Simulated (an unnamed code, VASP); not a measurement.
**One calculation of SiBiS, two programs**

```
Si Bi S
1.0
     4.20387    0.00000    0.00000
     0.00000    4.20387    0.00000
     0.00000    0.00000    4.17953
Si Bi S
1 1 1
Direct
  0.00000 0.00000 0.50000
  0.50000 0.50000 0.00000
  0.50000 0.50000 0.50000
```

Alike in both runs: task relaxation of cell and atoms; functional PBE; k mesh 4 × 4 × 4; occupations gaussian, width 0.1 eV; no spin polarisation.

|  | VASP | unnamed code |
| --- | --- | --- |
| version | VASP 6.6.1 | unnamed code |
| potentials or method | VASP PAW PBE potentials, release 64 (Si, Bi_d, S) | scalar-relativistic, plane waves, PAW |
| plane-wave cutoff (eV) | 600 | 420 |
| valence electrons in the cell | 25 | 25 |

|  | VASP | unnamed code | unnamed code less VASP |
| --- | --- | --- | --- |
| gap on the k mesh at the Fermi level, each at its own relaxed structure (eV) | none | none | - |
| relaxed volume (Å³/atom) | 23.58 | 23.63 | +0.048 |
| relaxed length of the cell vector where the two differ most in proportion (Å) | 5.778 | 5.799 | +0.0206 |

A gap of «none» marks a metal or a gap that the smearing closes.

The k mesh is coarse, so the values compare programs but aren't converged. Neither program's run includes spin-orbit coupling.

Run times:

|  | VASP | unnamed code |
| --- | --- | --- |
| wall time | not given | 26 s |
| run on | 1 core | 1 thread |
| processor | Intel Xeon 6975P-C (Granite Rapids) | Arm Neoverse V1 |
| launch command | `mpirun -np 1 vasp_std > vasp.out` | `dft run input.yaml --threads 1 --pin off --max-ram 2560MiB --backend cpu --events-out ev --progress --plain --runs-dir out` |

Each time is that of a single run on a host shared with other jobs, which can slow it. The unnamed code's time covers its whole relaxation, of 15 steps. The unnamed code was a development build.
